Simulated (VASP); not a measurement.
# TiS2 in VASP: single point with LDA

Aim: the single point of TiS2 with LDA.

Program: VASP 6.6.1. These are calculated values, not measurements. Logs are shortened: lines on timing, memory, paths and dates and some standing lists are left out, and cuts for length are marked.

## Step 1: The cell of the first run

The cell holds a slab with vacuum, 3 atoms: a = 3.328 Å, b = 3.328 Å, c = 20.860 Å, α = 90.00°, β = 90.00°, γ = 120.00°.

## Step 2: Single point, LDA

The input, INCAR:

```
  ALGO = Normal
  DIPOL = 0.5 0.5 0.425
  EDIFF = 1E-6
  ENCUT = 400
  GGA = CA
  GGA_COMPAT = False
  IDIPOL = 3
  ISIF = 2
  ISMEAR = 0
  LASPH = True
  LCHARG = True
  LDIPOL = True
  LELF = True
  LREAL = False
  LVACPOTAV = True
  LVHAR = True
  LWAVE = False
  NBANDS = 19
  NELM = 120
  NELMDL = -8
  PREC = Accurate
  SIGMA = 0.04
```

The input, KPOINTS:

```
k-points
0
Gamma
  12 12 1
```

The input, POSCAR:

```
TiS2
1.0
    3.3278700187      0.0000000000      0.0000000000
   -1.6639350094      2.8820199767      0.0000000000
    0.0000000000      0.0000000000     20.8600000000
S Ti
2 1
Direct
    0.3333333333      0.6666666667      0.3568288774
    0.6666666667      0.3333333333      0.4925945134
    0.0000000000      0.0000000000      0.4244230007
```

Potentials or basis: VASP PAW LDA potentials, release 64 (S, Ti_sv).

Run with:

```bash
$ cat potpaw_LDA.64/S/POTCAR potpaw_LDA.64/Ti_sv/POTCAR > POTCAR
$ mpirun -np 1 vasp_std > vasp.out
```

OUTCAR:

```text
EDIFF = 1E-6
   ENCUT = 400
   GGA = CA
   ISIF = 2
   ISMEAR = 0
   LASPH = True
   LREAL = False
   NELM = 120
   NELMDL = -8
   PREC = Accurate

 ion  position               nearest neighbor table
   1  0.333  0.667  0.357-   3 2.38   3 2.38   3 2.38
   2  0.667  0.333  0.493-   3 2.39   3 2.39   3 2.39
   3  0.000  0.000  0.424-   1 2.38   1 2.38   1 2.38   2 2.39   2 2.39   2 2.39

  LATTYP: Found a hexagonal cell.
 ALAT       =     3.3278700187
 C/A-ratio  =     6.2682736654

  Lattice vectors:

 A1 = (   3.3278700187,   0.0000000000,   0.0000000000)
 A2 = (  -1.6639350094,   2.8820199767,   0.0000000000)
 A3 = (   0.0000000000,   0.0000000000,  20.8600000000)

Analysis of symmetry for initial positions (statically):
=====================================================================
 Subroutine PRICEL returns:
 Original cell was already a primitive cell.

 Routine SETGRP: Setting up the symmetry group for a
 hexagonal supercell.

 Subroutine GETGRP returns: Found  6 space group operations
 (whereof  6 operations were pure point group operations)
 out of a pool of 24 trial point group operations.

The static configuration has the point symmetry C_3v.

Analysis of symmetry for dynamics (positions and initial velocities):
=====================================================================
 Subroutine PRICEL returns:
 Original cell was already a primitive cell.

 Routine SETGRP: Setting up the symmetry group for a
 hexagonal supercell.

 Subroutine GETGRP returns: Found  6 space group operations
 (whereof  6 operations were pure point group operations)
 out of a pool of 24 trial point group operations.

The dynamic configuration has the point symmetry C_3v.

 Subroutine INISYM returns: Found  6 space group operations
 (whereof  6 operations are pure point group operations),
 and found     1 'primitive' translations

----------------------------------------------------------------------------------------

                                     Primitive cell

  volume of cell :     200.0680

  direct lattice vectors                    reciprocal lattice vectors
     3.327870019  0.000000000  0.000000000     0.300492506  0.173489429  0.000000000
    -1.663935009  2.882019977  0.000000000     0.000000000  0.346978858  0.000000000
     0.000000000  0.000000000 20.860000000     0.000000000  0.000000000  0.047938639

  length of vectors
     3.327870019  3.327870019 20.860000000     0.346978858  0.346978858  0.047938639

  position of ions in fractional coordinates (direct lattice)
     0.333333333  0.666666667  0.356828877
     0.666666667  0.333333333  0.492594513
     0.000000000  0.000000000  0.424423001

  ion indices of the primitive-cell ions
   primitive index   ion index
                 1           1
                 2           2
                 3           3

----------------------------------------------------------------------------------------

 KPOINTS: k-points

Automatic generation of k-mesh.
 Grid dimensions read from file:
 generate k-points for:   12   12    1

 Generating k-lattice:

  Cartesian coordinates                     Fractional coordinates (reciprocal lattice)
     0.025041042  0.014457452  0.000000000     0.083333333  0.000000000  0.000000000
     0.000000000  0.028914905  0.000000000     0.000000000  0.083333333  0.000000000
     0.000000000  0.000000000  0.047938639     0.000000000  0.000000000  1.000000000

  Length of vectors
     0.028914905  0.028914905  0.047938639

  Shift w.r.t. Gamma in fractional coordinates (k-lattice)
     0.000000000  0.000000000  0.000000000

 Subroutine IBZKPT returns following result:
 ===========================================

 Found     19 irreducible k-points:

 Following reciprocal coordinates:
            Coordinates               Weight
  0.000000  0.000000  0.000000      1.000000
  0.083333 -0.000000  0.000000      6.000000
  0.166667 -0.000000  0.000000      6.000000
  0.250000  0.000000  0.000000      6.000000
  0.333333  0.000000  0.000000      6.000000
  0.416667  0.000000  0.000000      6.000000
[... 11 lines left out ...]
  0.333333  0.250000  0.000000     12.000000
  0.333333  0.333333  0.000000      2.000000
   k-points           NKPTS =     19   k-points in BZ     NKDIM =     19   number of bands    NBANDS=     19
   number of dos      NEDOS =    301   number of ions     NIONS =      3
   total plane-waves  NPLWV =  80640
   dimension x,y,z NGX =    24 NGY =   24 NGZ =  140
   dimension x,y,z NGXF=    48 NGYF=   48 NGZF=  280
   ions per type =               2   1
   NGX,Y,Z   is equivalent  to a cutoff of  11.99, 11.99, 11.16 a.u.
   NGXF,Y,Z  is equivalent  to a cutoff of  23.98, 23.98, 22.31 a.u.
 SYSTEM =  unknown system
   PREC   = accura    normal or accurate (medium, high low for compatibility)
   ISTART =      0    job   : 0-new  1-cont  2-samecut
   ICHARG =      2    charge: 1-file 2-atom 10-const
   ISPIN  =      1    spin polarized calculation?
   LNONCOLLINEAR =      F non collinear calculations
   LSORBIT =      F    spin-orbit coupling
   LASPH  =      T    aspherical Exc in radial PAW
   ENCUT  =  400.0 eV  29.40 Ry    5.42 a.u.   5.43  5.43 34.02*2*pi/ulx,y,z
   NELM   =    120;   NELMIN=  2; NELMDL= -8     # of ELM steps
   EDIFF  = 0.1E-05   stopping-criterion for ELM
   LREAL  =      F    real-space projection
   EDIFFG = 0.1E-04   stopping-criterion for IOM
   NSW    =      0    number of steps for IOM
   IBRION =     -1    ionic relax: 0-MD 1-quasi-New 2-CG
   NFREE  =      0    steps in history (QN), initial steepest desc. (CG)
   ISIF   =      2    stress and relaxation
   ISYM   =      2    0-nonsym 1-usesym 2-fastsym
   POTIM  = 0.5000    time-step for ionic-motion
   TEBEG  =    0.0;   TEEND  =   0.0 temperature during run
   PSTRESS=    0.0 pullay stress
   NELECT =      24.0000    total number of electrons
   NUPDOWN=      -1.0000    fix difference up-down
   EMIN   =  10.00;   EMAX   =-10.00  energy-range for DOS
   EFERMI =   0.00;   METHOD = LEGACY
   ISMEAR =     0;   SIGMA  =   0.04  broadening in eV -4-tet -1-fermi 0-gaus
   EFERMI_NEDOS =   21; number of points for ismear=-14 and -15
   IALGO  =     38    algorithm
   IMIX   =      4    mixing-type and parameters
     AMIX     =   0.40;   BMIX     =  1.00
     AMIX_MAG =   1.60;   BMIX_MAG =  1.00
  volume/ion in A,a.u.               =      66.69       450.04
  Fermi-wavevector in a.u.,A,eV,Ry     =   0.807395  1.525755  8.869456  0.651887
  Thomas-Fermi vector in A             =   1.916006
   LORBIT       =      0    0 simple, 1 ext, 2 COOP (PROOUT), +10 PAW based schemes
   GGA     = CA    functional components
   LHFCALC =     F    Hartree Fock is set to
   AEXX    =    0.0000 exact exchange contribution
   IVDW    =     0    specifies the selected vdW correction
   LEPSILON=     F    determine dielectric tensor
   LRPA    =     F    only Hartree local field effects (RPA)
 non-spin polarized calculation
 Gauss-broadening in eV      SIGMA  =   0.04
  energy-cutoff  :      400.00
  volume of cell :      200.07
 maximum number of plane-waves:      3701
 NGX is ok and might be reduce to    24
   NGX = 11   NGY = 11   NGZ = 69

 dipolmoment           0.000000      0.000000     -0.000239 electrons x Angstroem

 number of electron      24.0000005 magnetization

 dipolmoment           0.000000      0.000000      0.001750 electrons x Angstroem

 Free energy of the ion-electron system (eV)
  ---------------------------------------------------
  ext. energy  EPLUGINS =         0.00000000
  ---------------------------------------------------
  free energy    TOTEN  =       -21.83639101 eV

  energy without entropy =      -21.83566703  energy(sigma->0) =      -21.83602902

 E-fermi :  -2.7394     XC(G=0):  -3.4301

 val. band max:       -2.7435250551   @ k =   0.5000   0.0000   0.0000
 cond. band min:      -2.6939385605   @ k =   0.4167   0.0000   0.0000
 fundamental gap:      0.0495864946
 Fermi energy:        -2.7393676755

 k-point     1 :       0.0000    0.0000    0.0000
  band No.  band energies     occupation
      1     -59.4878      2.00000
      2     -36.1441      2.00000
      3     -36.0666      2.00000
      4     -36.0666      2.00000
      5     -16.4235      2.00000
      6     -15.1301      2.00000
[... 11 lines left out ...]
     18       2.6231      0.00000
     19       2.8710      0.00000

 k-point     2 :       0.0833   -0.0000    0.0000
  band No.  band energies     occupation
      1     -59.4866      2.00000
      2     -36.1417      2.00000
      3     -36.0787      2.00000
      4     -36.0693      2.00000
      5     -16.3334      2.00000
      6     -15.0992      2.00000
[... 11 lines left out ...]
     18       2.7788      0.00000
     19       3.0046      0.00000

 k-point     3 :       0.1667   -0.0000    0.0000
  band No.  band energies     occupation
      1     -59.4832      2.00000
      2     -36.1351      2.00000
      3     -36.1117      2.00000
      4     -36.0767      2.00000
      5     -16.0755      2.00000
      6     -15.0124      2.00000
[... 11 lines left out ...]
     18       3.1747      0.00000
     19       3.3799      0.00000

 k-point     4 :       0.2500    0.0000    0.0000
  band No.  band energies     occupation
      1     -59.4785      2.00000
      2     -36.1567      2.00000
      3     -36.1256      2.00000
      4     -36.0868      2.00000
      5     -15.6898      2.00000
      6     -14.8874      2.00000
[... 297 lines left out ...]
     18       4.7430      0.00000
     19       5.0039      0.00000

 k-point    18 :       0.3333    0.2500    0.0000
  band No.  band energies     occupation
      1     -59.4676      2.00000
      2     -36.2120      2.00000
      3     -36.1602      2.00000
      4     -36.1041      2.00000
      5     -14.5912      2.00000
      6     -14.5162      2.00000
[... 11 lines left out ...]
     18       4.8852      0.00000
     19       5.1386      0.00000

 k-point    19 :       0.3333    0.3333    0.0000
  band No.  band energies     occupation
      1     -59.4669      2.00000
      2     -36.1901      2.00000
      3     -36.1895      2.00000
      4     -36.1029      2.00000
      5     -14.5249      2.00000
      6     -14.4879      2.00000
[... 11 lines left out ...]
     18       4.9418      0.00000
     19       5.6571      0.00000

------------------------ aborting loop because EDIFF is reached ----------------------------------------

  FORCE on cell =-STRESS in cart. coord.  units (eV):
  Direction    XX          YY          ZZ          XY          YZ          ZX
  --------------------------------------------------------------------------------------
  -------------------------------------------------------------------------------------
  Total       -0.2666490     -0.2666490     -0.1680088      0.0000000     -0.0000000      0.0000000
  in kB       -2.1353687     -2.1353687     -1.3454418      0.0000000     -0.0000000      0.0000000
  external PRESSURE =      -1.8720597 kB  Pullay stress =       0.0000000 kB

 VOLUME and BASIS-vectors are now :
 -----------------------------------------------------------------------------
  energy-cutoff  :      400.00
  volume of cell :      200.07
      direct lattice vectors                 reciprocal lattice vectors
     3.327870019  0.000000000  0.000000000     0.300492506  0.173489429  0.000000000
    -1.663935009  2.882019977  0.000000000     0.000000000  0.346978858  0.000000000
     0.000000000  0.000000000 20.860000000     0.000000000  0.000000000  0.047938639

 POSITION                                       TOTAL-FORCE (eV/Angst)
 -----------------------------------------------------------------------------------
     -0.00000      1.92135      7.44345        -0.000000      0.000000     -0.020394
      1.66394      0.96067     10.27552         0.000000      0.000000     -0.070562
      0.00000      0.00000      8.85346        -0.000000     -0.000000      0.090956
 -----------------------------------------------------------------------------------
    total drift:                               -0.000000     -0.000000      0.000188

  FREE ENERGIE OF THE ION-ELECTRON SYSTEM (eV)
  ---------------------------------------------------
  free  energy   TOTEN  =       -21.8363910146 eV

  energy  without entropy=      -21.8356670349  energy(sigma->0) =      -21.83602902

 vacuum level on the upper side and lower side of the slab         3.213         3.180
```

Run time: 68 s. Hardware: 1 thread of Intel Xeon (Emerald Rapids), shared host; peak memory 0.23 GiB.

What came out:

```yaml
Free_energy: -21.8364 eV
Largest_force: 0.091 eV/Å
Band_gap_on_the_k_mesh: zero (bands 12 and 13 overlap by 0.25 eV)
```

Forces on the atoms (eV/Å):
```
S    0.000  0.000 -0.020
S    0.000  0.000 -0.071
Ti   0.000  0.000  0.091
```

The gap in the log of VASP goes by the Fermi energy; the results here count the filled bands.